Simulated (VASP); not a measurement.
A run of VASP 6.6.1 is set up as follows.

Contents of POSCAR:

```
CmTe
1.0
    4.1760592173      0.0000000028      0.0000000000
   -2.0880296111      3.6165733685      0.0000000000
    0.0000000000      0.0000000000      4.1682265087
Cm Te
1 1
Direct
    0.0000000000      0.0000000000      0.0000000000
    0.6666666667      0.3333333333      0.5000000000
```

The input INCAR.step1:

```
ALGO     = Normal         # electronic algorithm
EDIFF    = 1E-4           # SCF threshold, eV
ENCUT    = 520            # plane-wave cutoff, eV
GGA      = PE             # functional
ISMEAR   = 0              # smearing method
ISPIN    = 2              # spin polarisation
LASPH    = T              # aspherical terms in the spheres
LCHARG   = F              # write CHGCAR
LDAU     = T              # DFT+U
LDAUJ    = 0 0          
LDAUL    = 3 -1           # shell
LDAUTYPE = 2            
LDAUU    = 2 0            # U, eV
LMAXMIX  = 6              # l up to which the mixer works
LREAL    = F              # projectors in reciprocal space
LWAVE    = T              # write WAVECAR
MAGMOM   = 7 0            # initial moments
NBANDS   = 23             # bands
NELM     = 150            # most SCF steps
PREC     = Accurate       # precision mode
SIGMA    = 0.05           # smearing width, eV
```

The input INCAR.step2:

```
ALGO     = Normal         # electronic algorithm
EDIFF    = 1E-6           # SCF threshold, eV
ENCUT    = 520            # plane-wave cutoff, eV
ISIF     = 2              # what is computed and relaxed
ISMEAR   = 0              # smearing method
ISPIN    = 2              # spin polarisation
ISTART   = 1            
LASPH    = T              # aspherical terms in the spheres
LCHARG   = T              # write CHGCAR
LDAU     = T              # DFT+U
LDAUJ    = 0 0          
LDAUL    = 3 -1           # shell
LDAUPRINT= 1            
LDAUTYPE = 2            
LDAUU    = 2 0            # U, eV
LELF     = T              # ELF
LMAXMIX  = 6              # l up to which the mixer works
LMIXTAU  = T            
LORBIT   = 11             # projections on sites
LREAL    = F              # projectors in reciprocal space
LVHAR    = T            
LWAVE    = F              # write WAVECAR
MAGMOM   = 7 0            # initial moments
METAGGA  = R2SCAN         # meta-GGA
NBANDS   = 23             # bands
NELM     = 150            # most SCF steps
PREC     = Accurate       # precision mode
SIGMA    = 0.05           # smearing width, eV
```

Contents of KPOINTS:

```
k-points
0
Gamma
  5 5 5
```

Potentials or basis: VASP PAW PBE potentials, release 64 (Cm, Te).

Command:

```bash
$ cat potpaw_PBE.64/Cm/POTCAR potpaw_PBE.64/Te/POTCAR > POTCAR
$ cp INCAR.step1 INCAR
$ mpirun -np 1 vasp_std > vasp.out
$ cp INCAR.step2 INCAR
$ mpirun -np 1 vasp_std > vasp.out
```

What does it give for the band gap on the k mesh?

Zero (filled and empty bands overlap).

Predict the net moment.

7.97 μB per cell.

Estimate the site moments.

Cm +7.00; Te -0.08 μB.

What does it give for the pressure?

-0.3 GPa.

Eigenvalues of the final occupation matrices:
```
    site  spin  trace                         eigenvalues
site 1 f     1   6.91  0.99 0.99 0.99 0.99 0.99 0.99 0.99
site 1 f     2   0.05  0.00 0.00 0.00 0.01 0.01 0.01 0.01
```

Caveat: the magnetic or orbital state may not be the lowest; the PAW data sets were made with another functional, which shifts forces and pressure a little; spin-orbit coupling is left out, which moves the levels of the heavy elements; the U is typed as a test and isn't derived for this compound.

Time and hardware: the r2SCAN+U single point behind this (2 atoms in its input) took 2.7 min of wall time on one MPI rank of Intel Xeon Platinum 8488C (Sapphire Rapids). The host was shared, so the time is rough.
